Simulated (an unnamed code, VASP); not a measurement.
**Two plane-wave programs on SiO2**

POSCAR

```
SiO2
1.0
   -5.0654257622      5.0654257622      5.0654257622
    5.0654257622     -5.0654257622      5.0654257622
    5.0654257622      5.0654257622     -5.0654257622
Si O
12 24
Direct
    0.1250000000      0.7500000000      0.8750000000
    0.7500000000      0.3750000000      0.6250000000
    0.6250000000      0.3750000000      0.2500000000
    0.7500000000      0.8750000000      0.1250000000
    0.1250000000      0.8750000000      0.2500000000
    0.2500000000      0.1250000000      0.8750000000
    0.8750000000      0.1250000000      0.7500000000
    0.3750000000      0.6250000000      0.7500000000
    0.3750000000      0.2500000000      0.6250000000
    0.8750000000      0.2500000000      0.1250000000
    0.2500000000      0.6250000000      0.3750000000
    0.6250000000      0.7500000000      0.3750000000
    0.3145468600      0.4072734300      0.6572734300
    0.3427265700      0.6854531400      0.5927265700
    0.2500000000      0.6572734300      0.8427265700
    0.4072734300      0.2500000000      0.0927265700
    0.1572734300      0.9072734300      0.8145468600
    0.2500000000      0.0927265700      0.4072734300
    0.5927265700      0.3427265700      0.6854531400
    0.1572734300      0.7500000000      0.3427265700
    0.9072734300      0.8145468600      0.1572734300
    0.4072734300      0.6572734300      0.3145468600
    0.7500000000      0.3427265700      0.1572734300
    0.5927265700      0.7500000000      0.9072734300
    0.6572734300      0.8427265700      0.2500000000
    0.3427265700      0.1572734300      0.7500000000
    0.9072734300      0.5927265700      0.7500000000
    0.6572734300      0.3145468600      0.4072734300
    0.0927265700      0.4072734300      0.2500000000
    0.0927265700      0.1854531400      0.8427265700
    0.7500000000      0.9072734300      0.5927265700
    0.8427265700      0.2500000000      0.6572734300
    0.1854531400      0.8427265700      0.0927265700
    0.8145468600      0.1572734300      0.9072734300
    0.8427265700      0.0927265700      0.1854531400
    0.6854531400      0.5927265700      0.3427265700
```

INCAR.step1

```
SYSTEM = SiO2
PREC = Accurate
ENCUT = 520
ISMEAR = -1
SIGMA = 0.02
LREAL = Auto
LASPH = .True.
NELM = 100
NBANDS = 120
GGA = PE
ALGO = Normal
EDIFF = 1E-4
LWAVE = .True.
LCHARG = .False.
LUSENCCL = .False.
```

File INCAR.step2:

```
SYSTEM = SiO2
PREC = Accurate
ENCUT = 520
EDIFF = 1E-8
ISMEAR = -1
SIGMA = 0.02
LREAL = Auto
LASPH = .True.
NELM = 100
ALGO = Normal
ISIF = 2
LWAVE = .False.
LCHARG = .False.
METAGGA = R2SCAN
LMIXTAU = .True.
LEFG = .True.
NBANDS = 120
ISTART = 1
LUSENCCL = .False.
```

Contents of KPOINTS:

```
regular mesh
0
Gamma
  4 4 4
  0 0 0
```

Input for the unnamed code:

```yaml
crystal:
  lattice:
    - [-5.0654257622, 5.0654257622, 5.0654257622]
    - [5.0654257622, -5.0654257622, 5.0654257622]
    - [5.0654257622, 5.0654257622, -5.0654257622]
  atoms:
    - { symbol: Si, position: [0.125, 0.75, 0.875] }
    - { symbol: Si, position: [0.75, 0.375, 0.625] }
    - { symbol: Si, position: [0.625, 0.375, 0.25] }
    - { symbol: Si, position: [0.75, 0.875, 0.125] }
    - { symbol: Si, position: [0.125, 0.875, 0.25] }
    - { symbol: Si, position: [0.25, 0.125, 0.875] }
    - { symbol: Si, position: [0.875, 0.125, 0.75] }
    - { symbol: Si, position: [0.375, 0.625, 0.75] }
    - { symbol: Si, position: [0.375, 0.25, 0.625] }
    - { symbol: Si, position: [0.875, 0.25, 0.125] }
    - { symbol: Si, position: [0.25, 0.625, 0.375] }
    - { symbol: Si, position: [0.625, 0.75, 0.375] }
    - { symbol: O, position: [0.31454686, 0.40727343, 0.65727343] }
    - { symbol: O, position: [0.34272657, 0.68545314, 0.59272657] }
    - { symbol: O, position: [0.25, 0.65727343, 0.84272657] }
    - { symbol: O, position: [0.40727343, 0.25, 0.09272657] }
    - { symbol: O, position: [0.15727343, 0.90727343, 0.81454686] }
    - { symbol: O, position: [0.25, 0.09272657, 0.40727343] }
    - { symbol: O, position: [0.59272657, 0.34272657, 0.68545314] }
    - { symbol: O, position: [0.15727343, 0.75, 0.34272657] }
    - { symbol: O, position: [0.90727343, 0.81454686, 0.15727343] }
    - { symbol: O, position: [0.40727343, 0.65727343, 0.31454686] }
    - { symbol: O, position: [0.75, 0.34272657, 0.15727343] }
    - { symbol: O, position: [0.59272657, 0.75, 0.90727343] }
    - { symbol: O, position: [0.65727343, 0.84272657, 0.25] }
    - { symbol: O, position: [0.34272657, 0.15727343, 0.75] }
    - { symbol: O, position: [0.90727343, 0.59272657, 0.75] }
    - { symbol: O, position: [0.65727343, 0.31454686, 0.40727343] }
    - { symbol: O, position: [0.09272657, 0.40727343, 0.25] }
    - { symbol: O, position: [0.09272657, 0.18545314, 0.84272657] }
    - { symbol: O, position: [0.75, 0.90727343, 0.59272657] }
    - { symbol: O, position: [0.84272657, 0.25, 0.65727343] }
    - { symbol: O, position: [0.18545314, 0.84272657, 0.09272657] }
    - { symbol: O, position: [0.81454686, 0.15727343, 0.90727343] }
    - { symbol: O, position: [0.84272657, 0.09272657, 0.18545314] }
    - { symbol: O, position: [0.68545314, 0.59272657, 0.34272657] }
kpoints:
  mp_grid: { grid: [4, 4, 4] }
scf:
  occupations: { method: fermi_dirac, width: 0.02 }
hamiltonian:
  xc: r2scan
  pseudopotentials: { kind: paw }
output:
  forces: true
  stress: true
  populations: true
  efg: { quadrupole_moments_barn: { O: -0.02558 }, contact_densities: true }
```

Alike in both runs: task electric field gradients; functional r2SCAN; k mesh 4 × 4 × 4; occupations fermi-dirac, width 0.02 eV; no spin polarisation.

|  | VASP | unnamed code |
| --- | --- | --- |
| version | VASP 6.6.1 | unnamed code |
| potentials or method | VASP PAW PBE potentials, release 64 (Si, O) | plane-wave PAW, scalar-relativistic |
| plane-wave cutoff (eV) | 520 | 500 |
| valence electrons in the cell | 192 | 192 |

```csv
,VASP,unnamed code,unnamed code less VASP
gap on the k mesh at the Fermi level (eV),6.40,6.40,+0.004
pressure (GPa),0.3,0.1,-0.18
rms of the force components (eV/Å),0.006,0.008,+0.0020
size of Vzz on the site where it differs most (V/Å²),88.3,93.5,+5.22
```

VASP's potentials were made for PBE, not for r2SCAN. Atom by atom the forces differ by 0.002 eV/Å (rms over components). With one functional, cell and mesh, what is left measures potentials, basis and numerics.

How long it took:

|  | unnamed code | VASP |
| --- | --- | --- |
| wall time | 159 s | not given |
| run on | 1 thread | 1 MPI rank |
| processor | not recorded | AMD EPYC 7R13 (Zen 3) |
| GPUs | none | 1 NVIDIA H100 GPU |
| launch command | `dft run input.yaml --threads 1 --pin off --max-ram 2560MiB --backend cpu --events-out ev --progress --plain --runs-dir out` | `mpirun -np 1 vasp_std > vasp.out` |

Each run was timed once on a host shared with other jobs, which can slow it. A run may also have computed things that aren't shown. The unnamed code was a development build.
